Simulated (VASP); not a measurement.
Write the native input for VASP 6.6.1 that does the following.

- Task: single point
- Functional: r2SCAN
- Potentials or basis: VASP PAW PBE potentials, release 64 (Ba_sv)
- Cutoff: 520 eV
- k mesh: 9 × 9 × 9
- Occupations: fermi-dirac, width 0.05 eV
- Spin: no spin polarisation
- Dipole correction: no
- Further INCAR settings: ALGO = Normal; EDIFF = 1e-07; NBANDS = 11

The system is Ba.

```
Ba
1.0
     0.00000    3.23267    3.20034
     3.23267    0.00000    3.20034
     3.23267    3.23267    0.00000
Ba
1
Direct
  0.00000 0.00000 0.00000
```

The input as run:

POSCAR

```
Ba
1.0
    0.0000000000      3.2326700000      3.2003433000
    3.2326700000      0.0000000000      3.2003433000
    3.2326700000      3.2326700000      0.0000000000
Ba
1
Direct
    0.0000000000      0.0000000000      0.0000000000
```

INCAR.step1

```
ALGO = Normal
EDIFF = 1E-4
ENCUT = 520
GGA = PE
ISMEAR = -1
LASPH = True
LCHARG = False
LREAL = False
LWAVE = True
NBANDS = 11
NELM = 60
PREC = Accurate
SIGMA = 0.05
```

INCAR.step2

```
ALGO = Normal
EDIFF = 1E-7
ENCUT = 520
ISIF = 2
ISMEAR = -1
ISTART = 1
LASPH = True
LCHARG = False
LMIXTAU = True
LREAL = False
LWAVE = False
METAGGA = R2SCAN
NBANDS = 11
NELM = 60
PREC = Accurate
SIGMA = 0.05
```

KPOINTS

```
k-points
0
Gamma
  9 9 9
```

Potentials or basis: VASP PAW PBE potentials, release 64 (Ba_sv).

Launch:

```sh
$ cat potpaw_PBE.64/Ba_sv/POTCAR > POTCAR
$ cp INCAR.step1 INCAR
$ mpirun -np 1 vasp_std > vasp.out
$ cp INCAR.step2 INCAR
$ mpirun -np 1 vasp_std > vasp.out
```

It gave:

```yaml
Pressure: 0.0 GPa
Band_gap_on_the_k_mesh: zero (bands 5 and 6 overlap by 0.15 eV)
```

Caveat: the PAW data sets were made with another functional, which shifts forces and pressure a little; spin-orbit coupling is left out, which moves the levels of the heavy elements.

Wall time 2.8 min on 1 thread of Intel(R) Xeon(R) Platinum 8488C (Sapphire Rapids), with other jobs on the host, peak memory 0.24 GiB.
